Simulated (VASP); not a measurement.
A run of VASP 6.6.1 is set up as follows.

INCAR

```
METAGGA = RSCAN ; ISMEAR = 0
SIGMA = 0.03 ; LWAVE = False
LCHARG = False ; ISIF = 2
NSW = 120 ; PREC = Accurate
LASPH = True ; LREAL = False
ALGO = Normal ; EDIFF = 1E-6
NELM = 120 ; GGA_COMPAT = False
IBRION = 2 ; EDIFFG = -0.01
NELMIN = 4 ; ENCUT = 520
EFERMI = MIDGAP ; LMIXTAU = True
```

Contents of KPOINTS:

```
Automatic mesh
0
Gamma
  5 5 3
  0 0 0
```

The input POSCAR:

```
AlN
1.0
    3.1130000000      0.0000000000      0.0000000000
   -1.5565000000      2.6959370820      0.0000000000
    0.0000000000      0.0000000000      4.9810000000
Al N
2 2
Direct
    0.6651130000      0.3318730000      0.4931960000
    0.3381510000      0.6797800000     -0.0048330000
    0.6662050000      0.3214570000      0.8686400000
    0.3257180000      0.6668360000      0.3635270000
```

Potentials or basis: VASP PAW PBE potentials, release 64 (Al, N).

Run with:

```bash
$ cat potpaw_PBE.64/Al/POTCAR potpaw_PBE.64/N/POTCAR > POTCAR
$ mpirun -np 1 vasp_std > vasp.out
```

Task: Predict the energy gained by relaxing.

Result: 20.2 meV/atom.

Task: What does it give for the band gap on the k mesh?

Result: 4.86 eV.

Step by step:
```csv
step,energy change (eV),largest force (eV/Å),pressure (GPa)
1,0.0000,1.3544,-1.32
2,-0.0669,0.5376,-2.16
3,-0.0795,0.1729,-2.21
4,-0.0805,0.0679,-2.22
5,-0.0805,0.0491,-2.22
6,-0.0807,0.0337,-2.22
7,-0.0809,0.0431,-2.21
8,-0.0809,0.0363,-2.22
9,-0.0809,0.0166,-2.22
10,-0.0810,0.0047,-2.22
```

Caveat: the k points lie up to 0.47 Å⁻¹ apart; the cell differs from its parent crystal (atoms moved at random); the PAW data sets were made with another functional, which shifts forces and pressure a little.

Time and hardware: the rSCAN relaxation behind this (4 atoms in its input) took 10 min of wall time on one MPI rank of AMD EPYC 7R43 (Zen 3). The host was shared with other jobs, which can slow a run.
